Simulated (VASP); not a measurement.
Set up this calculation in VASP 6.6.1, as the native input.

| Quantity | Value |
| --- | --- |
| Task | single point |
| Functional | PBE |
| Potentials or basis | VASP PAW PBE potentials, release 64 (Sb, Y_sv) |
| Cutoff | 500 eV |
| k mesh | 5 × 5 × 2 |
| Occupations | fermi-dirac, width 0.05 eV |
| Spin | no spin polarisation |
| Dipole correction | no |
| Further INCAR settings | ALGO = Normal; EDIFF = 1e-06; NBANDS = 18 |

The structure of YSb2 lies in POSCAR:

```
YSb2
1.0
    1.8012540000     -3.1850150000      0.0000000000
    1.8012540000      3.1850150000      0.0000000000
    0.0000000000      0.0000000000      7.5164550000
Sb Y
2 1
Direct
    0.0000000000      0.5000000000      0.3262350000
    0.5000000000      0.0000000000      0.6737650000
    0.0000000000      0.0000000000      0.0000000000
```

These files were run (other wordings do the same):

INCAR

```
SYSTEM = YSb2
PREC = Accurate ; ENCUT = 500
EDIFF = 1E-6 ; ISMEAR = -1
SIGMA = 0.05 ; LREAL = .False.
LASPH = .True. ; NELM = 120
ALGO = Normal ; ISIF = 2
LWAVE = .False. ; LCHARG = .True.
GGA = PE ; LELF = .True.
LVHAR = .True. ; NBANDS = 18
GGA_COMPAT = .False.
```

KPOINTS

```
Automatic mesh
0
Gamma
  5 5 2
  0 0 0
```

Potentials or basis: VASP PAW PBE potentials, release 64 (Sb, Y_sv).

Run with:

```console
$ cat potpaw_PBE.64/Sb/POTCAR potpaw_PBE.64/Y_sv/POTCAR > POTCAR
$ mpirun -np 1 vasp_std > vasp.out
```

Results of the run:

```json
{"Pressure": "-0.3 GPa", "Largest force": "0.210 eV/Å", "Band gap on the k mesh": "zero (an odd number of electrons rules out a gap without spin polarisation)"}
```

Caveat: the k points lie up to 0.42 Å⁻¹ apart, too coarse for converged energies and pressures of a metal; spin-orbit coupling is left out, which moves the levels of the heavy elements; an odd number of electrons without spin polarisation forces a metal; a magnetic or distorted state may lie lower.

Run time: 27 s on 1 thread of Intel(R) Xeon(R) Platinum 8259CL CPU @ 2.50GHz (Skylake/Cascade Lake), with other jobs on the host, peak memory 0.21 GiB.
